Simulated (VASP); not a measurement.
# Si3IrRu in VASP: notebook

Si3IrRu is run at these levels: PBE; tasks: single point, relaxation of cell and atoms.

All numbers are computed with VASP 6.6.1; they aren't measurements. Logs are shortened: lines on timing, memory, paths and dates and some standing lists are left out, and cuts for length are marked.

**1. The cell of the first run**

The typed cell holds 5 atoms: a = 4.545 Å, b = 4.545 Å, c = 4.551 Å, α = 90.00°, β = 90.00°, γ = 90.00°.

The cell was generated, and may not be a known phase.

**2. Single point, PBE**

Input file INCAR:

```
SYSTEM = Si3IrRu
PREC     = Accurate       ! precision mode
ENCUT    = 500            ! plane-wave cutoff, eV
EDIFF    = 1E-6           ! SCF threshold, eV
ISMEAR   = 0              ! smearing method
SIGMA    = 0.2            ! smearing width, eV
LREAL    = .False.        ! projectors in reciprocal space
LASPH    = .True.         ! aspherical terms in the spheres
NELM     = 120            ! most SCF steps
ALGO     = Normal         ! electronic algorithm
ISIF     = 2              ! what is computed and relaxed
LWAVE    = .False.        ! write WAVECAR
LCHARG   = .False.        ! write CHGCAR
GGA      = PE             ! functional
NBANDS   = 26             ! bands
GGA_COMPAT= .False.
```

Input file KPOINTS:

```
regular mesh
0
Gamma
  4 4 4
  0 0 0
```

Input file POSCAR:

```
Si3IrRu
1.0
    4.5454886112      0.0000000000      0.0000000000
    0.0000000000      4.5454886112      0.0000000000
    0.0000000000      0.0000000000      4.5506427544
Si Ru Ir
3 1 1
Direct
    0.0000000000      0.0000000000      0.5000000000
    0.5000000000      0.0000000000      0.0000000000
    0.0000000000      0.5000000000      0.0000000000
    0.5000000000      0.5000000000      0.5000000000
    0.0000000000      0.0000000000      0.0000000000
```

Potentials or basis: VASP PAW PBE potentials, release 64 (Si, Ru_pv, Ir).

The run is started by

```bash
$ cat potpaw_PBE.64/Si/POTCAR potpaw_PBE.64/Ru_pv/POTCAR potpaw_PBE.64/Ir/POTCAR > POTCAR
$ mpirun -np 1 vasp_std > vasp.out
```

OUTCAR:

```text
SYSTEM = Si3IrRu
   PREC = Accurate
   ENCUT = 500
   EDIFF = 1E-6
   ISMEAR = 0
   LREAL = .False.
   LASPH = .True.
   NELM = 120
   ISIF = 2
   GGA = PE

 ion  position               nearest neighbor table
   1  0.000  0.000  0.500-   5 2.28   5 2.28   4 3.21   4 3.21   4 3.21   4 3.21
   2  0.500  0.000  0.000-   5 2.27   5 2.27   4 3.22   4 3.22   4 3.22   4 3.22
   3  0.000  0.500  0.000-   5 2.27   5 2.27   4 3.22   4 3.22   4 3.22   4 3.22
   4  0.500  0.500  0.500-   1 3.21   1 3.21   1 3.21   1 3.21   3 3.22   2 3.22   2 3.22   2 3.22
                             3 3.22   3 3.22   3 3.22   2 3.22
   5  0.000  0.000  0.000-   2 2.27   3 2.27   3 2.27   2 2.27   1 2.28   1 2.28

  LATTYP: Found a simple tetragonal cell.
 ALAT       =     4.5454886112
 C/A-ratio  =     1.0011339030

  Lattice vectors:

 A1 = (   4.5454886112,   0.0000000000,   0.0000000000)
 A2 = (   0.0000000000,   4.5454886112,   0.0000000000)
 A3 = (   0.0000000000,   0.0000000000,   4.5506427544)

Analysis of symmetry for initial positions (statically):
=====================================================================
 Subroutine PRICEL returns:
 Original cell was already a primitive cell.

 Routine SETGRP: Setting up the symmetry group for a
 simple tetragonal supercell.

 Subroutine GETGRP returns: Found 16 space group operations
 (whereof 16 operations were pure point group operations)
 out of a pool of 16 trial point group operations.

The static configuration has the point symmetry D_4h.

Analysis of symmetry for dynamics (positions and initial velocities):
=====================================================================
 Subroutine PRICEL returns:
 Original cell was already a primitive cell.

 Routine SETGRP: Setting up the symmetry group for a
 simple tetragonal supercell.

 Subroutine GETGRP returns: Found 16 space group operations
 (whereof 16 operations were pure point group operations)
 out of a pool of 16 trial point group operations.

The dynamic configuration has the point symmetry D_4h.

 Subroutine INISYM returns: Found 16 space group operations
 (whereof 16 operations are pure point group operations),
 and found     1 'primitive' translations

----------------------------------------------------------------------------------------

                                     Primitive cell

  volume of cell :      94.0230

  direct lattice vectors                    reciprocal lattice vectors
     4.545488611  0.000000000  0.000000000     0.219998351  0.000000000  0.000000000
     0.000000000  4.545488611  0.000000000     0.000000000  0.219998351  0.000000000
     0.000000000  0.000000000  4.550642754     0.000000000  0.000000000  0.219749177

  length of vectors
     4.545488611  4.545488611  4.550642754     0.219998351  0.219998351  0.219749177

  position of ions in fractional coordinates (direct lattice)
     0.000000000  0.000000000  0.500000000
     0.500000000  0.000000000  0.000000000
     0.000000000  0.500000000  0.000000000
     0.500000000  0.500000000  0.500000000
     0.000000000  0.000000000  0.000000000

  ion indices of the primitive-cell ions
   primitive index   ion index
                 1           1
                 2           2
                 3           3
                 4           4
                 5           5

----------------------------------------------------------------------------------------

 KPOINTS: regular mesh

Automatic generation of k-mesh.
 Grid dimensions read from file:
 generate k-points for:    4    4    4

 Generating k-lattice:

  Cartesian coordinates                     Fractional coordinates (reciprocal lattice)
     0.054999588  0.000000000  0.000000000     0.250000000  0.000000000  0.000000000
     0.000000000  0.054999588  0.000000000     0.000000000  0.250000000  0.000000000
     0.000000000  0.000000000  0.054937294     0.000000000  0.000000000  0.250000000

  Length of vectors
     0.054999588  0.054999588  0.054937294

  Shift w.r.t. Gamma in fractional coordinates (k-lattice)
     0.000000000  0.000000000  0.000000000

 Subroutine IBZKPT returns following result:
 ===========================================

 Found     18 irreducible k-points:

 Following reciprocal coordinates:
            Coordinates               Weight
  0.000000  0.000000  0.000000      1.000000
  0.250000  0.000000  0.000000      4.000000
  0.500000  0.000000  0.000000      2.000000
  0.250000  0.250000  0.000000      4.000000
  0.500000  0.250000  0.000000      4.000000
  0.500000  0.500000  0.000000      1.000000
[... 10 lines left out ...]
  0.500000  0.250000  0.500000      4.000000
  0.500000  0.500000  0.500000      1.000000
   k-points           NKPTS =     18   k-points in BZ     NKDIM =     18   number of bands    NBANDS=     26
   number of dos      NEDOS =    301   number of ions     NIONS =      5
   total plane-waves  NPLWV =  46656
   dimension x,y,z NGX =    36 NGY =   36 NGZ =   36
   dimension x,y,z NGXF=    72 NGYF=   72 NGZF=   72
   ions per type =               3   1   1
   NGX,Y,Z   is equivalent  to a cutoff of  13.17, 13.17, 13.15 a.u.
   NGXF,Y,Z  is equivalent  to a cutoff of  26.33, 26.33, 26.30 a.u.
 SYSTEM =  Si3IrRu
   PREC   = accura    normal or accurate (medium, high low for compatibility)
   ISTART =      0    job   : 0-new  1-cont  2-samecut
   ICHARG =      2    charge: 1-file 2-atom 10-const
   ISPIN  =      1    spin polarized calculation?
   LNONCOLLINEAR =      F non collinear calculations
   LSORBIT =      F    spin-orbit coupling
   LASPH  =      T    aspherical Exc in radial PAW
   ENCUT  =  500.0 eV  36.75 Ry    6.06 a.u.   8.29  8.29  8.30*2*pi/ulx,y,z
   NELM   =    120;   NELMIN=  2; NELMDL= -5     # of ELM steps
   EDIFF  = 0.1E-05   stopping-criterion for ELM
   LREAL  =      F    real-space projection
   EDIFFG = 0.1E-04   stopping-criterion for IOM
   NSW    =      0    number of steps for IOM
   IBRION =     -1    ionic relax: 0-MD 1-quasi-New 2-CG
   NFREE  =      0    steps in history (QN), initial steepest desc. (CG)
   ISIF   =      2    stress and relaxation
   ISYM   =      2    0-nonsym 1-usesym 2-fastsym
   POTIM  = 0.5000    time-step for ionic-motion
   TEBEG  =    0.0;   TEEND  =   0.0 temperature during run
   PSTRESS=    0.0 pullay stress
   NELECT =      35.0000    total number of electrons
   NUPDOWN=      -1.0000    fix difference up-down
   EMIN   =  10.00;   EMAX   =-10.00  energy-range for DOS
   EFERMI =   0.00;   METHOD = LEGACY
   ISMEAR =     0;   SIGMA  =   0.20  broadening in eV -4-tet -1-fermi 0-gaus
   EFERMI_NEDOS =   21; number of points for ismear=-14 and -15
   IALGO  =     38    algorithm
   IMIX   =      4    mixing-type and parameters
     AMIX     =   0.40;   BMIX     =  1.00
     AMIX_MAG =   1.60;   BMIX_MAG =  1.00
  volume/ion in A,a.u.               =      18.80       126.90
  Fermi-wavevector in a.u.,A,eV,Ry     =   1.177659  2.225453 18.869657  1.386881
  Thomas-Fermi vector in A             =   2.314002
   LORBIT       =      0    0 simple, 1 ext, 2 COOP (PROOUT), +10 PAW based schemes
   GGA     = PE    functional components
   LHFCALC =     F    Hartree Fock is set to
   AEXX    =    0.0000 exact exchange contribution
   IVDW    =     0    specifies the selected vdW correction
   LEPSILON=     F    determine dielectric tensor
   LRPA    =     F    only Hartree local field effects (RPA)
 non-spin polarized calculation
 Gauss-broadening in eV      SIGMA  =   0.20
  energy-cutoff  :      500.00
  volume of cell :       94.02
 maximum number of plane-waves:      2409
 NGX is ok and might be reduce to    36
   NGX = 17   NGY = 17   NGZ = 17

 number of electron      35.0000003 magnetization

 Free energy of the ion-electron system (eV)
  ---------------------------------------------------
  ext. energy  EPLUGINS =         0.00000000
  ---------------------------------------------------
  free energy    TOTEN  =       -29.49184411 eV

  energy without entropy =      -29.35815704  energy(sigma->0) =      -29.42500057

 E-fermi :   7.1093     XC(G=0): -10.7607

 val. band max:        7.1073936150   @ k =   0.5000   0.5000   0.0000
 cond. band min:       7.1978416965   @ k =   0.5000   0.2500   0.5000
 fundamental gap:      0.0904480814
 Fermi energy:         7.1093466287

 k-point     1 :       0.0000    0.0000    0.0000
  band No.  band energies     occupation
      1     -34.2994      2.00000
      2     -34.2994      2.00000
      3     -34.2990      2.00000
      4      -4.5524      2.00000
      5      -1.2779      2.00000
      6      -1.2730      2.00000
[... 18 lines left out ...]
     25      10.0580      0.00000
     26      10.0580      0.00000

 k-point     2 :       0.2500    0.0000    0.0000
  band No.  band energies     occupation
      1     -34.2998      2.00000
      2     -34.2993      2.00000
      3     -34.2990      2.00000
      4      -4.1698      2.00000
      5      -1.2642      2.00000
      6      -1.1991      2.00000
[... 18 lines left out ...]
     25       9.9113      0.00000
     26      10.4181      0.00000

 k-point     3 :       0.5000    0.0000    0.0000
  band No.  band energies     occupation
      1     -34.3004      2.00000
      2     -34.2993      2.00000
      3     -34.2990      2.00000
      4      -3.6263      2.00000
      5      -1.4642      2.00000
      6      -1.1196      2.00000
[... 18 lines left out ...]
     25      10.4236      0.00000
     26      12.7551      0.00000

 k-point     4 :       0.2500    0.2500    0.0000
  band No.  band energies     occupation
      1     -34.2998      2.00000
      2     -34.2998      2.00000
      3     -34.2989      2.00000
      4      -3.7772      2.00000
      5      -1.1609      2.00000
      6      -1.1189      2.00000
[... 18 lines left out ...]
     25      10.4906      0.00000
     26      11.4125      0.00000

 k-point     5 :       0.5000    0.2500    0.0000
  band No.  band energies     occupation
      1     -34.3003      2.00000
      2     -34.2998      2.00000
      3     -34.2989      2.00000
      4      -3.2203      2.00000
      5      -1.2071      2.00000
      6      -1.0283      2.00000
[... 18 lines left out ...]
     25      11.0693      0.00000
     26      12.6226      0.00000

 k-point     6 :       0.5000    0.5000    0.0000
  band No.  band energies     occupation
      1     -34.3003      2.00000
      2     -34.3003      2.00000
      3     -34.2989      2.00000
      4      -2.6763      2.00000
      5      -0.8289      2.00000
      6      -0.8289      2.00000
[... 253 lines left out ...]
 k-point    15 :       0.5000    0.0000    0.5000
  band No.  band energies     occupation
      1     -34.3003      2.00000
      2     -34.2999      2.00000
      3     -34.2992      2.00000
      4      -2.6867      2.00000
      5      -0.8322      2.00000
      6      -0.8292      2.00000
[... 18 lines left out ...]
     25      12.0209      0.00000
     26      12.6519      0.00000

 k-point    16 :       0.2500    0.2500    0.5000
  band No.  band energies     occupation
      1     -34.2999      2.00000
      2     -34.2997      2.00000
      3     -34.2997      2.00000
      4      -2.7571      2.00000
      5      -0.9898      2.00000
      6      -0.9207      2.00000
[... 18 lines left out ...]
     25      11.9242      0.00000
     26      12.3195      0.00000

 k-point    17 :       0.5000    0.2500    0.5000
  band No.  band energies     occupation
      1     -34.3002      2.00000
      2     -34.2999      2.00000
      3     -34.2997      2.00000
      4      -2.0695      2.00000
      5      -0.6880      2.00000
      6      -0.6854      2.00000
[... 18 lines left out ...]
     25      12.0784      0.00000
     26      14.7467      0.00000

 k-point    18 :       0.5000    0.5000    0.5000
  band No.  band energies     occupation
      1     -34.3002      2.00000
      2     -34.3002      2.00000
      3     -34.2998      2.00000
      4      -0.4946      2.00000
      5      -0.4946      2.00000
      6      -0.4930      2.00000
[... 18 lines left out ...]
     25      15.0756      0.00000
     26      15.0981      0.00000

------------------------ aborting loop because EDIFF is reached ----------------------------------------

  FORCE on cell =-STRESS in cart. coord.  units (eV):
  Direction    XX          YY          ZZ          XY          YZ          ZX
  --------------------------------------------------------------------------------------
  -------------------------------------------------------------------------------------
  Total        0.5299321      0.5299321      0.4191657      0.0000000      0.0000000      0.0000000
  in kB        9.0301900      9.0301900      7.1427003      0.0000000      0.0000000      0.0000000
  external PRESSURE =       8.4010268 kB  Pullay stress =       0.0000000 kB

 VOLUME and BASIS-vectors are now :
 -----------------------------------------------------------------------------
  energy-cutoff  :      500.00
  volume of cell :       94.02
      direct lattice vectors                 reciprocal lattice vectors
     4.545488611  0.000000000  0.000000000     0.219998351  0.000000000  0.000000000
     0.000000000  4.545488611  0.000000000     0.000000000  0.219998351  0.000000000
     0.000000000  0.000000000  4.550642754     0.000000000  0.000000000  0.219749177

 POSITION                                       TOTAL-FORCE (eV/Angst)
 -----------------------------------------------------------------------------------
      0.00000      0.00000      2.27532         0.000000      0.000000      0.000000
      2.27274      0.00000      0.00000         0.000000      0.000000      0.000000
      0.00000      2.27274      0.00000         0.000000      0.000000      0.000000
      2.27274      2.27274      2.27532         0.000000      0.000000      0.000000
      0.00000      0.00000      0.00000         0.000000      0.000000      0.000000
 -----------------------------------------------------------------------------------
    total drift:                                0.000000      0.000000      0.000000

  FREE ENERGIE OF THE ION-ELECTRON SYSTEM (eV)
  ---------------------------------------------------
  free  energy   TOTEN  =       -29.4918441085 eV

  energy  without entropy=      -29.3581570385  energy(sigma->0) =      -29.42500057
```

It took 34 s on 1 thread of Intel Xeon Platinum 8559C (Emerald Rapids), shared host; peak memory 0.22 GiB.

Results:

```
Free energy            : -29.4918 eV
Pressure               : 0.8 GPa
Band gap on the k mesh : zero (an odd number of electrons rules out a gap without spin polarisation)
```

Caveat: spin-orbit coupling is left out, which moves the levels of the heavy elements.

(Part 1 of 2 ends here.)

The gap in the log of VASP goes by the Fermi energy; the results here count the filled bands.